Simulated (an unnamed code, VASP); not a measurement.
# One calculation of In4BiP3, two programs

```xyz
8
Lattice="-3.0575 3.0575 6.0907 3.0575 -3.0575 6.0907 3.0575 3.0575 -6.0907" Properties=species:S:1:pos:R:3 pbc="T T T"
P     3.0575    0.0000    3.0453
P     0.0000    0.0000    6.0907
P     0.0000    3.0575    3.0453
In   -1.4070    1.4070    7.7056
In    1.6505    1.6505   -1.6149
In    1.4070   -1.4070    7.7056
In    1.4070    1.4070    4.4758
Bi    0.0000    0.0000    0.0000
```

Alike in both runs: task single point; functional r2SCAN; k mesh 6 × 6 × 6; occupations fermi-dirac, width 0.02 eV; no spin polarisation.

|  | VASP | unnamed code |
| --- | --- | --- |
| version | VASP 6.6.1 | unnamed code |
| potentials or method | VASP PAW PBE potentials, release 64 (P, In_d, Bi_d) | plane waves, PAW |
| plane-wave cutoff (eV) | 520 | 500 |
| valence electrons in the cell | 82 | 82 |

|  | VASP | unnamed code | unnamed code less VASP |
| --- | --- | --- | --- |
| pressure (GPa) | -0.1 | 0.0 | +0.10 |

VASP's potentials were made for PBE, not for r2SCAN.

Spin-orbit coupling is off throughout.

Run times:

|  | VASP | unnamed code |
| --- | --- | --- |
| wall time | not given | 28 s |
| run on | 4 cores (one MPI rank each) | 2 threads |
| processor | Intel Xeon Platinum 8488C (Sapphire Rapids) | AMD EPYC 7R13 (Zen 3) |
| launch command | `mpirun -np 4 vasp_std > vasp.out` | `dft run input.yaml --threads 2 --pin off --max-ram 20275MiB --backend cpu --events-out ev --progress --plain --runs-dir out` |

Each time is that of a single run on a shared host, so it is rough. A time includes anything else that the run computed. The unnamed code was a development build.
